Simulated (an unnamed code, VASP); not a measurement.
**Two plane-wave programs on WSe2**

```
W Se
1.0
     1.66045    0.95866    7.60554
    -1.66045    0.95866    7.60554
     0.00000   -1.91732    7.60554
W Se
1 2
Direct
  0.66678 0.66678 0.66678
  0.40699 0.40699 0.40699
  0.25990 0.25990 0.25990
```

Alike in both runs: functional PBE; k mesh 12 × 12 × 12; occupations gaussian, width 0.02 eV; no spin polarisation.

The unnamed code relaxed the structure, and its values are those at the end. VASP's run is a single point on that final structure, the one shown.

```csv
,VASP,unnamed code
version,VASP 6.6.1,unnamed code
potentials or method,"VASP PAW PBE potentials, release 64 (W_sv, Se), cutoff 520 eV","scalar-relativistic, plane waves, PAW"
valence electrons in the cell,26,46
```

|  | VASP | unnamed code | unnamed code less VASP |
| --- | --- | --- | --- |
| gap on the k mesh at the Fermi level (eV) | 1.50 | 1.50 | -0.001 |
| least direct gap on the mesh (eV) | 1.55 | 1.55 | +0.003 |
| pressure (GPa) | 0.3 | 0.0 | -0.25 |
| rms of the force components (eV/Å) | 0.021 | 0.000 | -0.0207 |

VASP's potentials hold 26 valence electrons a cell and the unnamed code's 46, so a difference there can come from the potentials and not from the codes.

Neither program's run includes spin-orbit coupling.

Time and hardware:

- unnamed code: 80 s of wall time on 2 threads of an AMD EPYC 7R43 (Zen 3), started by `dft run input.yaml --threads 2 --pin off --max-ram 5120MiB --backend cpu --events-out ev --progress --plain --runs-dir out`.

Each time is that of a single run on a host shared with other jobs, which can slow it. The unnamed code's time covers its whole relaxation, of 6 steps. The unnamed code was a development build.
